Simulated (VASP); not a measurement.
# Sr (P6/mmm) in VASP: notebook

Sr is run at these levels: LDA; tasks: single point.

All numbers are computed with VASP 6.6.1; they aren't measurements. Logs are shortened: lines on timing, memory, paths and dates and some standing lists are left out, and cuts for length are marked.

### Step 1. The cell of the first run

It takes space group P6/mmm (No. 191, hexagonal). The conventional cell has a = 11.297 Å, b = 11.297 Å, c = 4.182 Å, α = 90.00°, β = 90.00°, γ = 120.00°. Sr (site symmetry 6/mmm) has 2 Sr at 4.18 Å within 5.5 Å.

This isn't the form of Sr at room conditions, which is fcc.

### Step 2. Single point, LDA

Input file INCAR:

```
PREC = Accurate
ENCUT = 520
EDIFF = 1E-6
ISMEAR = 0
SIGMA = 0.05
LREAL = F
LASPH = T
NELM = 100
ALGO = Normal
ISIF = 2
LWAVE = F
LCHARG = T
GGA = CA
LELF = T
LVHAR = T
NBANDS = 11
```

Input file KPOINTS:

```
Automatic mesh
0
Gamma
  6 6 8
```

Input file POSCAR:

```
Sr
1.0
   11.2973022819      0.0000000000      0.0000000000
   -5.6486511409      9.7837507703      0.0000000000
    0.0000000000      0.0000000000      4.1820580779
Sr
1
Direct
    0.0000000000      0.0000000000      0.0000000000
```

Potentials or basis: VASP PAW LDA potentials, release 64 (Sr_sv).

Run with:

```sh
cat potpaw_LDA.64/Sr_sv/POTCAR > POTCAR
mpirun -np 1 vasp_std > vasp.out
```

OUTCAR:

```text
PREC = Accurate
   ENCUT = 520
   EDIFF = 1E-6
   ISMEAR = 0
   LREAL = F
   LASPH = T
   NELM = 100
   ISIF = 2
   GGA = CA

 ion  position               nearest neighbor table
   1  0.000  0.000  0.000-

  LATTYP: Found a hexagonal cell.
 ALAT       =    11.2973022819
 C/A-ratio  =     0.3701820110

  Lattice vectors:

 A1 = (  11.2973022819,   0.0000000000,   0.0000000000)
 A2 = (  -5.6486511409,   9.7837507703,   0.0000000000)
 A3 = (   0.0000000000,   0.0000000000,   4.1820580779)

Analysis of symmetry for initial positions (statically):
=====================================================================
 Subroutine PRICEL returns:
 Original cell was already a primitive cell.

 Routine SETGRP: Setting up the symmetry group for a
 hexagonal supercell.

 Subroutine GETGRP returns: Found 24 space group operations
 (whereof 24 operations were pure point group operations)
 out of a pool of 24 trial point group operations.

The static configuration has the point symmetry D_6h.

Analysis of symmetry for dynamics (positions and initial velocities):
=====================================================================
 Subroutine PRICEL returns:
 Original cell was already a primitive cell.

 Routine SETGRP: Setting up the symmetry group for a
 hexagonal supercell.

 Subroutine GETGRP returns: Found 24 space group operations
 (whereof 24 operations were pure point group operations)
 out of a pool of 24 trial point group operations.

The dynamic configuration has the point symmetry D_6h.

 Subroutine INISYM returns: Found 24 space group operations
 (whereof 24 operations are pure point group operations),
 and found     1 'primitive' translations

----------------------------------------------------------------------------------------

                                     Primitive cell

  volume of cell :     462.2428

  direct lattice vectors                    reciprocal lattice vectors
    11.297302282  0.000000000  0.000000000     0.088516707  0.051105145  0.000000000
    -5.648651141  9.783750770  0.000000000     0.000000000  0.102210290  0.000000000
     0.000000000  0.000000000  4.182058078     0.000000000  0.000000000  0.239116718

  length of vectors
    11.297302282 11.297302282  4.182058078     0.102210290  0.102210290  0.239116718

  position of ions in fractional coordinates (direct lattice)
     0.000000000  0.000000000  0.000000000

  ion indices of the primitive-cell ions
   primitive index   ion index
                 1           1

----------------------------------------------------------------------------------------

 KPOINTS: Automatic mesh

Automatic generation of k-mesh.
 Grid dimensions read from file:
 generate k-points for:    6    6    8

 Generating k-lattice:

  Cartesian coordinates                     Fractional coordinates (reciprocal lattice)
     0.014752785  0.008517524  0.000000000     0.166666667 -0.000000000  0.000000000
     0.000000000  0.017035048  0.000000000     0.000000000  0.166666667  0.000000000
     0.000000000  0.000000000  0.029889590     0.000000000  0.000000000  0.125000000

  Length of vectors
     0.017035048  0.017035048  0.029889590

  Shift w.r.t. Gamma in fractional coordinates (k-lattice)
     0.000000000  0.000000000  0.000000000

 Subroutine IBZKPT returns following result:
 ===========================================

 Found     35 irreducible k-points:

 Following reciprocal coordinates:
            Coordinates               Weight
  0.000000  0.000000  0.000000      1.000000
  0.166667  0.000000  0.000000      6.000000
  0.333333 -0.000000  0.000000      6.000000
  0.500000 -0.000000  0.000000      3.000000
  0.166667  0.166667  0.000000      6.000000
  0.333333  0.166667  0.000000     12.000000
[... 16 lines left out ...]
  0.166667  0.000000  0.375000     12.000000
  0.333333 -0.000000  0.375000     12.000000
 [... further k-points ...]
   k-points           NKPTS =     35   k-points in BZ     NKDIM =     35   number of bands    NBANDS=     11
   number of dos      NEDOS =    301   number of ions     NIONS =      1
   total plane-waves  NPLWV = 225792
   dimension x,y,z NGX =    84 NGY =   84 NGZ =   32
   dimension x,y,z NGXF=   168 NGYF=  168 NGZF=   64
   ions per type =               1
   NGX,Y,Z   is equivalent  to a cutoff of  12.36, 12.36, 12.72 a.u.
   NGXF,Y,Z  is equivalent  to a cutoff of  24.72, 24.72, 25.44 a.u.
 SYSTEM =  unknown system
   PREC   = accura    normal or accurate (medium, high low for compatibility)
   ISTART =      0    job   : 0-new  1-cont  2-samecut
   ICHARG =      2    charge: 1-file 2-atom 10-const
   ISPIN  =      1    spin polarized calculation?
   LNONCOLLINEAR =      F non collinear calculations
   LSORBIT =      F    spin-orbit coupling
   LASPH  =      T    aspherical Exc in radial PAW
   ENCUT  =  520.0 eV  38.22 Ry    6.18 a.u.  21.01 21.01  7.78*2*pi/ulx,y,z
   NELM   =    100;   NELMIN=  2; NELMDL= -5     # of ELM steps
   EDIFF  = 0.1E-05   stopping-criterion for ELM
   LREAL  =      F    real-space projection
   EDIFFG = 0.1E-04   stopping-criterion for IOM
   NSW    =      0    number of steps for IOM
   IBRION =     -1    ionic relax: 0-MD 1-quasi-New 2-CG
   NFREE  =      0    steps in history (QN), initial steepest desc. (CG)
   ISIF   =      2    stress and relaxation
   ISYM   =      2    0-nonsym 1-usesym 2-fastsym
   POTIM  = 0.5000    time-step for ionic-motion
   TEBEG  =    0.0;   TEEND  =   0.0 temperature during run
   PSTRESS=    0.0 pullay stress
   NELECT =      10.0000    total number of electrons
   NUPDOWN=      -1.0000    fix difference up-down
   EMIN   =  10.00;   EMAX   =-10.00  energy-range for DOS
   EFERMI =   0.00;   METHOD = LEGACY
   ISMEAR =     0;   SIGMA  =   0.05  broadening in eV -4-tet -1-fermi 0-gaus
   EFERMI_NEDOS =   21; number of points for ismear=-14 and -15
   IALGO  =     38    algorithm
   IMIX   =      4    mixing-type and parameters
     AMIX     =   0.40;   BMIX     =  1.00
     AMIX_MAG =   1.60;   BMIX_MAG =  1.00
  volume/ion in A,a.u.               =     462.24      3119.37
  Fermi-wavevector in a.u.,A,eV,Ry     =   0.456161  0.862019  2.831138  0.208083
  Thomas-Fermi vector in A             =   1.440167
   LORBIT       =      0    0 simple, 1 ext, 2 COOP (PROOUT), +10 PAW based schemes
   GGA     = CA    functional components
   LHFCALC =     F    Hartree Fock is set to
   AEXX    =    0.0000 exact exchange contribution
   IVDW    =     0    specifies the selected vdW correction
   LEPSILON=     F    determine dielectric tensor
   LRPA    =     F    only Hartree local field effects (RPA)
 non-spin polarized calculation
 Gauss-broadening in eV      SIGMA  =   0.05
  energy-cutoff  :      520.00
  volume of cell :      462.24
 maximum number of plane-waves:     12478
 NGX is ok and might be reduce to    84

 number of electron      10.0000000 magnetization

 Free energy of the ion-electron system (eV)
  ---------------------------------------------------
  ext. energy  EPLUGINS =         0.00000000
  ---------------------------------------------------
  free energy    TOTEN  =        -0.26782321 eV

  energy without entropy =       -0.26780783  energy(sigma->0) =       -0.26781552

 E-fermi :  -1.5316     XC(G=0):  -2.1755

 val. band max:       -1.6527726422   @ k =   0.3333   0.3333   0.5000
 cond. band min:      -1.4036886044   @ k =   0.5000  -0.0000   0.5000
 fundamental gap:      0.2490840379
 Fermi energy:        -1.5316246594

 k-point     1 :       0.0000    0.0000    0.0000
  band No.  band energies     occupation
      1     -39.7558      2.00000
      2     -21.8314      2.00000
      3     -21.8314      2.00000
      4     -21.6624      2.00000
      5      -3.9624      2.00000
      6      -1.3167      0.00000
      7      -1.2072      0.00000
      8      -1.2072      0.00000
      9      -0.8754      0.00000
     10      -0.8754      0.00000
     11       0.3596      0.00000

 k-point     2 :       0.1667    0.0000    0.0000
  band No.  band energies     occupation
      1     -39.7558      2.00000
      2     -21.8314      2.00000
      3     -21.8314      2.00000
      4     -21.6624      2.00000
      5      -3.9613      2.00000
      6      -1.3208      0.00000
      7      -1.2268      0.00000
      8      -1.2157      0.00000
      9      -0.8768      0.00000
     10      -0.8655      0.00000
     11       0.4414      0.00000

 k-point     3 :       0.3333   -0.0000    0.0000
  band No.  band energies     occupation
      1     -39.7558      2.00000
      2     -21.8314      2.00000
      3     -21.8314      2.00000
      4     -21.6624      2.00000
      5      -3.9591      2.00000
      6      -1.3329      0.00000
      7      -1.2582      0.00000
      8      -1.2314      0.00000
      9      -0.8805      0.00000
     10      -0.8469      0.00000
     11       0.6324      0.00000

 k-point     4 :       0.5000   -0.0000    0.0000
  band No.  band energies     occupation
      1     -39.7558      2.00000
      2     -21.8314      2.00000
      3     -21.8314      2.00000
      4     -21.6624      2.00000
      5      -3.9579      2.00000
      6      -1.3417      0.00000
      7      -1.2696      0.00000
      8      -1.2387      0.00000
      9      -0.8828      0.00000
     10      -0.8382      0.00000
     11       0.7293      0.00000
[... 239 lines left out ...]
 k-point    22 :       0.0000    0.0000    0.3750
  band No.  band energies     occupation
      1     -39.7507      2.00000
      2     -21.8215      2.00000
      3     -21.8215      2.00000
      4     -21.7658      2.00000
      5      -2.3975      2.00000
      6      -1.3426      0.00000
      7      -1.3426      0.00000
      8      -0.8165      0.00000
      9      -0.3467      0.00000
     10      -0.3467      0.00000
     11       0.6715      0.00000

 k-point    23 :       0.1667    0.0000    0.3750
  band No.  band energies     occupation
      1     -39.7507      2.00000
      2     -21.8215      2.00000
      3     -21.8215      2.00000
      4     -21.7658      2.00000
      5      -2.3955      2.00000
      6      -1.3457      0.00000
      7      -1.3434      0.00000
      8      -0.8153      0.00000
      9      -0.3472      0.00000
     10      -0.3437      0.00000
     11       0.6084      0.00000

 k-point    24 :       0.3333   -0.0000    0.3750
  band No.  band energies     occupation
      1     -39.7507      2.00000
      2     -21.8215      2.00000
      3     -21.8215      2.00000
      4     -21.7658      2.00000
      5      -2.3915      2.00000
      6      -1.3521      0.00000
      7      -1.3449      0.00000
      8      -0.8127      0.00000
      9      -0.3480      0.00000
     10      -0.3375      0.00000
     11       0.5116      0.00000

 [... further k-points ...]

------------------------ aborting loop because EDIFF is reached ----------------------------------------

  FORCE on cell =-STRESS in cart. coord.  units (eV):
  Direction    XX          YY          ZZ          XY          YZ          ZX
  --------------------------------------------------------------------------------------
  -------------------------------------------------------------------------------------
  Total       -0.0044582     -0.0044582      0.8027931     -0.0000000     -0.0000000      0.0000000
  in kB       -0.0154524     -0.0154524      2.7825566     -0.0000000     -0.0000000      0.0000000
  external PRESSURE =       0.9172173 kB  Pullay stress =       0.0000000 kB

 VOLUME and BASIS-vectors are now :
 -----------------------------------------------------------------------------
  energy-cutoff  :      520.00
  volume of cell :      462.24
      direct lattice vectors                 reciprocal lattice vectors
    11.297302282  0.000000000  0.000000000     0.088516707  0.051105145  0.000000000
    -5.648651141  9.783750770  0.000000000     0.000000000  0.102210290  0.000000000
     0.000000000  0.000000000  4.182058078     0.000000000  0.000000000  0.239116718

 POSITION                                       TOTAL-FORCE (eV/Angst)
 -----------------------------------------------------------------------------------
      0.00000      0.00000      0.00000         0.000000      0.000000      0.000000
 -----------------------------------------------------------------------------------
    total drift:                               -0.000000     -0.000000      0.000000

  FREE ENERGIE OF THE ION-ELECTRON SYSTEM (eV)
  ---------------------------------------------------
  free  energy   TOTEN  =        -0.2678232099 eV

  energy  without entropy=       -0.2678078322  energy(sigma->0) =       -0.26781552
```

It took 2.4 min on 1 thread of Intel Xeon Platinum 8559C (Emerald Rapids), shared host; peak memory 0.48 GiB.

What came out:

* Free energy: -0.2678 eV
* Pressure: 0.1 GPa

Levels at points of the mesh, in eV from the Fermi level:
| k point | band 1 | band 2 | band 3 | band 4 | band 5 | band 6 | band 7 | band 8 | band 9 | band 10 |
| --- | --- | --- | --- | --- | --- | --- | --- | --- | --- | --- |
| (0.00, 0.00, 0.00) | -38.22 | -20.30 | -20.30 | -20.13 | -2.43 | 0.21 | 0.32 | 0.32 | 0.66 | 0.66 |
| (0.50, 0.00, 0.00) | -38.22 | -20.30 | -20.30 | -20.13 | -2.43 | 0.19 | 0.26 | 0.29 | 0.65 | 0.69 |
| (0.00, 0.00, 0.50) | -38.22 | -20.29 | -20.29 | -20.25 | -0.13 | 0.13 | 0.13 | 0.24 | 1.30 | 1.30 |
| (0.50, 0.00, 0.50) | -38.22 | -20.29 | -20.29 | -20.25 | -0.12 | 0.13 | 0.13 | 0.25 | 1.30 | 1.31 |

[end of part 1 of 2]
